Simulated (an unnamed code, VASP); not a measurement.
**CdTeH2 in VASP and in the unnamed code**

INCAR

```
PREC = Accurate
ENCUT = 400
EDIFF = 1E-6
ISMEAR = 0
SIGMA = 0.05
LREAL = F
LASPH = T
NELM = 120
ALGO = Normal
ISIF = 2
LWAVE = F
LCHARG = F
LDIPOL = T
IDIPOL = 3
DIPOL = 0.5 0.5 0.267
GGA = PE
IVDW = 12
NBANDS = 18
GGA_COMPAT = F
NELMDL = -8
```

File KPOINTS:

```
regular mesh
0
Gamma
  6 6 1
```

POSCAR

```
CdTeH2
1.0
    4.6795477151      0.0000000000      0.0000000000
   -2.3397738575      4.0526071995      0.0000000000
    0.0000000000      0.0000000000     18.5299487853
Cd Te H
1 1 2
Direct
    0.3333333333      0.6666666667      0.2444663414
    0.6666666667      0.3333333333      0.2158667596
   -0.0922245808      0.0922245808      0.3032900334
    0.0922245808     -0.0922245808      0.3032900334
```

Input for the unnamed code:

```yaml
crystal:
  lattice:
    - [4.6795477151, 0.0, 0.0]
    - [-2.3397738575, 4.0526071995, 0.0]
    - [0.0, 0.0, 18.5299487853]
  atoms:
    - { symbol: Cd, position: [0.3333333333, 0.6666666667, 0.2444663414] }
    - { symbol: Te, position: [0.6666666667, 0.3333333333, 0.2158667596] }
    - { symbol: H, position: [-0.0922245808, 0.0922245808, 0.3032900334] }
    - { symbol: H, position: [0.0922245808, -0.0922245808, 0.3032900334] }
basis:
  ecutwfc: 420
kpoints:
  mp_grid: { grid: [6, 6, 1] }
hamiltonian:
  xc: pbe
  pseudopotentials: { kind: paw, paw: { folder: soft_1 } }
  dispersion: d3bj
scf:
  occupations: { method: gaussian, width: 0.05 }
output:
  forces: true
  eigenvalues: true
efield:
  axis: 3
  dipole_correction: true
  ramp_width: 0.04
```

Alike in both runs: task single point; functional PBE; dispersion D3(BJ); k mesh 6 × 6 × 1; occupations gaussian, width 0.05 eV; no spin polarisation.

|  | VASP | unnamed code |
| --- | --- | --- |
| version | VASP 6.6.1 | unnamed code |
| potentials or method | VASP PAW PBE potentials, release 64 (Cd, Te, H), cutoff 400 eV | scalar-relativistic, plane waves, PAW |
| valence electrons in the cell | 20 | 38 |

```tsv
	VASP	unnamed code	unnamed code less VASP
gap on the k mesh at the Fermi level (eV)	1.21	1.22	+0.004
least direct gap on the mesh (eV)	1.53	1.52	-0.002
rms of the force components (eV/Å)	1.057	1.057	+0.0006
```

Atom by atom the forces differ by 0.004 eV/Å (rms over components). VASP's potentials hold 20 valence electrons a cell and the unnamed code's 38, so a difference there can come from the potentials and not from the codes.

Neither program's run includes spin-orbit coupling.

Run times:

|  | VASP | unnamed code |
| --- | --- | --- |
| wall time | not given | 12 s |
| run on | 1 core | 1 thread |
| processor | AMD EPYC 9R45 (Zen 5) | Intel Xeon Platinum 8259CL (Skylake/Cascade Lake) |
| launch command | `mpirun -np 1 vasp_std > vasp.out` | `dft run input.yaml --threads 1 --pin off --max-ram 3072MiB --backend cpu --events-out ev --progress --plain --runs-dir out` |

Each time is that of a single run on a shared host, so it is rough. A run may also have computed things that aren't shown. The unnamed code was a development build. These times show the scale of the cost.
